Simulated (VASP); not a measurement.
A run of VASP 6.6.1:

The input POSCAR:

```
MgZnO2
1.0
    3.2299240000      0.0000000000      0.0000000000
   -1.6149620000      2.7971960000      0.0000000000
    0.0000000000      0.0000000000     15.5840630000
Zn Mg O
3 3 6
Direct
    0.6666670000      0.3333330000      0.1593530000
    0.6666670000      0.3333330000      0.4936430000
    0.3333330000      0.6666670000      0.3262920000
    0.6666670000      0.3333330000      0.8241350000
    0.3333330000      0.6666670000      0.6576130000
    0.3333330000      0.6666670000      0.9908670000
    0.3333330000      0.6666670000      0.1182060000
    0.3333330000      0.6666670000      0.4533490000
    0.3333330000      0.6666670000      0.7846350000
    0.6666670000      0.3333330000      0.2862580000
    0.6666670000      0.3333330000      0.6202510000
    0.6666670000      0.3333330000      0.9510970000
```

Contents of INCAR.step1:

```
ALGO     = Normal         # electronic algorithm
EDIFF    = 1E-5           # SCF threshold, eV
ENCUT    = 580            # plane-wave cutoff, eV
GGA      = PE             # functional
GGA_COMPAT= False        
ISMEAR   = -1             # smearing method
LASPH    = True           # aspherical terms in the spheres
LCHARG   = False          # write CHGCAR
LREAL    = False          # projectors in reciprocal space
LWAVE    = True           # write WAVECAR
NBANDS   = 51             # bands
NELM     = 120            # most SCF steps
PREC     = Accurate       # precision mode
SIGMA    = 0.05           # smearing width, eV
```

Contents of INCAR.step2:

```
ALGO     = Normal         # electronic algorithm
EDIFF    = 1E-6           # SCF threshold, eV
ENCUT    = 580            # plane-wave cutoff, eV
GGA_COMPAT= False        
ISIF     = 2              # what is computed and relaxed
ISMEAR   = -1             # smearing method
ISTART   = 1            
LASPH    = True           # aspherical terms in the spheres
LCHARG   = False          # write CHGCAR
LMIXTAU  = True         
LREAL    = False          # projectors in reciprocal space
LWAVE    = False          # write WAVECAR
METAGGA  = R2SCAN         # meta-GGA
NBANDS   = 51             # bands
NELM     = 120            # most SCF steps
PREC     = Accurate       # precision mode
SIGMA    = 0.05           # smearing width, eV
```

Contents of KPOINTS:

```
k-points
0
Gamma
  4 4 1
```

Potentials or basis: VASP PAW PBE potentials, release 64 (Zn, Mg, O).

Command:

```console
$ cat potpaw_PBE.64/Zn/POTCAR potpaw_PBE.64/Mg/POTCAR potpaw_PBE.64/O/POTCAR > POTCAR
$ cp INCAR.step1 INCAR
$ mpirun -np 1 vasp_std > vasp.out
$ cp INCAR.step2 INCAR
$ mpirun -np 1 vasp_std > vasp.out
```

Hardware: 1 thread of Intel(R) Xeon(R) Processor (Emerald Rapids), with other jobs on the host.

Problem. How long does it take, and how much memory?

Solution. Run time: 4.2 min on 1 thread of Intel(R) Xeon(R) Processor (Emerald Rapids), with other jobs on the host, peak memory 0.35 GiB. Counts: k points 4.
